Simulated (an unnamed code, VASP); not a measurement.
## Al2Ga3As5 in VASP and in the unnamed code

```
CELL_PARAMETERS angstrom
-1.93913 1.93913 13.71175
1.93913 -1.93913 13.71175
1.93913 1.93913 -13.71175
ATOMIC_POSITIONS crystal
Al 0.20000 0.20000 0.00000
Al 0.80000 0.80000 0.00000
Ga 0.00000 0.00000 0.00000
Ga 0.60000 0.60000 0.00000
Ga 0.40000 0.40000 0.00000
As 0.55000 0.05000 0.50000
As 0.15000 0.65000 0.50000
As 0.75000 0.25000 0.50000
As 0.35000 0.85000 0.50000
As 0.95000 0.45000 0.50000
```

Alike in both runs: task single point; functional PBE; k mesh 6 × 6 × 6; occupations gaussian, width 0.1 eV; no spin polarisation.

```csv
,VASP,unnamed code
version,VASP 6.6.1,unnamed code
potentials or method,"VASP PAW PBE potentials, release 64 (Al, Ga_d, As)","scalar-relativistic, plane waves, PAW"
plane-wave cutoff (eV),520,420
valence electrons in the cell,70,120
```

```csv
,VASP,unnamed code,unnamed code less VASP
gap on the k mesh at the Fermi level (eV),1.19,1.20,+0.011
least direct gap on the mesh (eV),1.19,1.20,+0.011
pressure (GPa),12.0,11.7,-0.26
"traceless stress, the component that is largest in VASP (GPa)",-0.16,-0.16,0.000
rms of the force components (eV/Å),0.026,0.025,-0.0006
```

Atom by atom the forces differ by 0.001 eV/Å (rms over components). The functional is the same, so the differences come from potentials, cutoffs and numerics. VASP's potentials hold 70 valence electrons a cell and the unnamed code's 120, so a difference there can come from the potentials and not from the codes.

Cost of the runs:

- unnamed code: 24 s of wall time on 4 threads of an AMD EPYC (Zen 3), started by `dft run input.yaml --threads 4 --pin off --max-ram 8192MiB --backend cpu --events-out ev --progress --plain --runs-dir out`.

Each time is that of a single run on a host shared with other jobs, which can slow it. A time includes anything else that the run computed. The unnamed code was a development build. These times show the scale of the cost.
